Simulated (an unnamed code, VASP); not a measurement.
# One calculation of Al2GaAs3, two programs

File INCAR:

```
SYSTEM = Al2GaAs3
PREC = Accurate ; ENCUT = 500
EDIFF = 1E-7 ; ISMEAR = 0
SIGMA = 0.02 ; LREAL = .False.
LASPH = .True. ; NELM = 120
ALGO = Normal ; ISIF = 3
LWAVE = .False. ; LCHARG = .False.
GGA = PE ; IBRION = 2
NSW = 100 ; EDIFFG = -0.01
GGA_COMPAT = .False. ; NELMIN = 4
```

Contents of KPOINTS:

```
Automatic mesh
0
Gamma
  10 10 10
  0 0 0
```

Contents of POSCAR:

```
Al2GaAs3
1.0
   -2.0291832053      2.0291832053      8.5791275254
    2.0291832053     -2.0291832053      8.5791275254
    2.0291832053      2.0291832053     -8.5791275254
Al Ga As
2 1 3
Direct
    0.8332194191      0.8332194191      0.0000000000
    0.1667805809      0.1667805809      0.0000000000
    0.5000000000      0.5000000000      0.0000000000
    0.5839112203      0.0839112203      0.5000000000
    0.2500000000      0.7500000000      0.5000000000
    0.9160887797      0.4160887797      0.5000000000
```

Input for the unnamed code:

```yaml
crystal:
  lattice:
    - [-2.0291832053, 2.0291832053, 8.5791275254]
    - [2.0291832053, -2.0291832053, 8.5791275254]
    - [2.0291832053, 2.0291832053, -8.5791275254]
  atoms:
    - { symbol: Al, position: [0.8332194191, 0.8332194191, 0.0] }
    - { symbol: Al, position: [0.1667805809, 0.1667805809, 0.0] }
    - { symbol: Ga, position: [0.5, 0.5, 0.0] }
    - { symbol: As, position: [0.5839112203, 0.0839112203, 0.5] }
    - { symbol: As, position: [0.25, 0.75, 0.5] }
    - { symbol: As, position: [0.9160887797, 0.4160887797, 0.5] }
basis:
  ecutwfc: 420
kpoints:
  mp_grid: { grid: [10, 10, 10] }
hamiltonian:
  xc: pbe
scf:
  occupations: { method: gaussian, width: 0.02 }
output:
  forces: true
  stress: true
  eigenvalues: true
relax:
  adjacent_minimum: "off"
  f_tol: 0.01
  max_steps: 80
  cell: { stress_tol: 0.05 }
```

Alike in both runs: task relaxation of cell and atoms; functional PBE; k mesh 10 × 10 × 10; occupations gaussian, width 0.02 eV; no spin polarisation.

|  | VASP | unnamed code |
| --- | --- | --- |
| version | VASP 6.6.1 | unnamed code |
| potentials or method | VASP PAW PBE potentials, release 64 (Al, Ga_d, As) | scalar-relativistic, plane waves, PAW |
| plane-wave cutoff (eV) | 500 | 420 |
| valence electrons in the cell | 34 | 64 |

```csv
,VASP,unnamed code,unnamed code less VASP
"gap on the k mesh at the Fermi level, each at its own relaxed structure (eV)",1.10,1.11,+0.012
relaxed volume (Å³/atom),23.63,23.57,-0.061
relaxed length of the cell vector where the two differ most in proportion (Å),9.060,9.064,+0.0033
```

VASP's potentials hold 34 valence electrons a cell and the unnamed code's 64, so a difference there can come from the potentials and not from the codes.

Run times:

|  | unnamed code | VASP |
| --- | --- | --- |
| wall time | 179 s | not given |
| run on | 1 thread | 1 core |
| processor | Arm Neoverse V1 | virtual AMD Turin |
| launch command | `dft run input.yaml --threads 1 --pin off --max-ram 2560MiB --backend cpu --events-out ev --progress --plain --runs-dir out` | `mpirun -np 1 vasp_std > vasp.out` |

Each run was timed once on a shared host, so it is rough. The unnamed code's time covers its whole relaxation, of 3 steps. The unnamed code was a development build.
